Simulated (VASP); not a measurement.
BN, 4 atoms in the cell. Symmetry: P6_3mc, No. 186, hexagonal system. Conventional cell: a = 2.541 Å, b = 2.541 Å, c = 4.269 Å, α = 90.00°, β = 90.00°, γ = 120.00°. Within 1.9 Å of B (site symmetry 3m) lie 4 N at 1.45 to 1.62 Å. N (site symmetry 3m) has 4 B at 1.45 to 1.62 Å within 1.9 Å.  This cell differs from its parent crystal: atoms shifted along a free coordinate, c/a of the conventional cell at fixed volume 1.6801.

```yaml
Program: VASP 6.6.1
Task: single point
Functional: PBE
Potentials_or_basis: VASP PAW PBE potentials, release 64 (B, N)
Cutoff: 600 eV
k_mesh: 12 × 12 × 6
Occupations: gaussian, width 0.05 eV
Spin: no spin polarisation
Dipole_correction: no
Further_INCAR_settings: ALGO = Normal; EDIFF = 1e-06; NBANDS = 16
```

Potentials or basis: VASP PAW PBE potentials, release 64 (B, N).

Command:

```sh
$ cat potpaw_PBE.64/B/POTCAR potpaw_PBE.64/N/POTCAR > POTCAR
$ mpirun -np 1 vasp_std > vasp.out
```

Hardware: 1 thread of Intel Xeon 8481C (shared host).

Estimate the wall time of this run.

Wall time 22 s on 1 thread of Intel Xeon 8481C, on a shared host, peak memory 0.15 GiB. Counts: scf iterations 13, k points 76.
